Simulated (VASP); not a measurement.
NbTe (zincblende type), 2 atoms in the cell. Symmetry: F-43m, No. 216, cubic system. Conventional cell: a = 5.417 Å, b = 5.417 Å, c = 5.417 Å, α = 90.00°, β = 90.00°, γ = 90.00°. Within 3.1 Å of Nb (site symmetry -43m) lie 4 Te at 2.35 Å. Te (site symmetry -43m) has 4 Nb at 2.35 Å within 3.1 Å. 

```yaml
Program: VASP 6.6.1
Task: single point
Functional: LDA
Potentials_or_basis: VASP PAW LDA potentials, release 64 (Nb_sv, Te)
Cutoff: 500 eV
k_mesh: 12 × 12 × 12
Occupations: fermi-dirac, width 0.1 eV
Spin: no spin polarisation
Dipole_correction: no
Further_INCAR_settings: ALGO = Normal; EDIFF = 1e-06; NBANDS = 16
```

Potentials or basis: VASP PAW LDA potentials, release 64 (Nb_sv, Te).

Launch:

```sh
$ cat potpaw_LDA.64/Nb_sv/POTCAR potpaw_LDA.64/Te/POTCAR > POTCAR
$ mpirun -np 1 vasp_std > vasp.out
```

Hardware: 1 thread of Intel Xeon 8481C, on a shared host.

Q: How long does it take, and how much memory?

A: Run time: 44 s on 1 thread of Intel Xeon 8481C, on a shared host, peak memory 0.17 GiB. Counts: scf iterations 12, k points 72.
